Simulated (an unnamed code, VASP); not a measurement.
InP in VASP and in the unnamed code

```xyz
2
Lattice="0.0000 2.8336 2.8336 2.8336 0.0000 2.8336 2.8336 2.8336 0.0000" Properties=species:S:1:pos:R:3 pbc="T T T"
In    0.0000    0.0000    0.0000
P     4.2504    4.2504    4.2504
```

Alike in both runs: task single point; functional LDA; k mesh 12 × 12 × 12; occupations gaussian, width 0.05 eV; no spin polarisation.

```csv
,VASP,unnamed code
version,VASP 6.6.1,unnamed code
potentials or method,"VASP PAW LDA potentials, release 64 (In_d, P), cutoff 520 eV","scalar-relativistic, plane waves, PAW"
valence electrons in the cell,18,18
```

```tsv
	VASP	unnamed code	unnamed code less VASP
gap on the k mesh at the Fermi level (eV)	1.05	1.02	-0.030
least direct gap on the mesh (eV)	1.05	1.02	-0.030
pressure (GPa)	7.2	7.2	-0.03
```

LDA's correlation is that of Perdew and Zunger in VASP and of Perdew and Wang (1992) in the unnamed code.

Run times:

|  | VASP | unnamed code |
| --- | --- | --- |
| wall time | not given | 2.2 s |
| run on | 1 core | 1 thread |
| processor | Intel Xeon Platinum 8259CL (Skylake/Cascade Lake) | Intel Xeon 6975P-C (Granite Rapids) |
| launch command | `mpirun -np 1 vasp_std > vasp.out` | `dft run input.yaml --threads 1 --pin off --max-ram 2048MiB --backend cpu --events-out ev --progress --plain --runs-dir out` |

Each run was timed once on a host shared with other jobs, which can slow it. A time includes anything else that the run computed. The unnamed code was a development build.
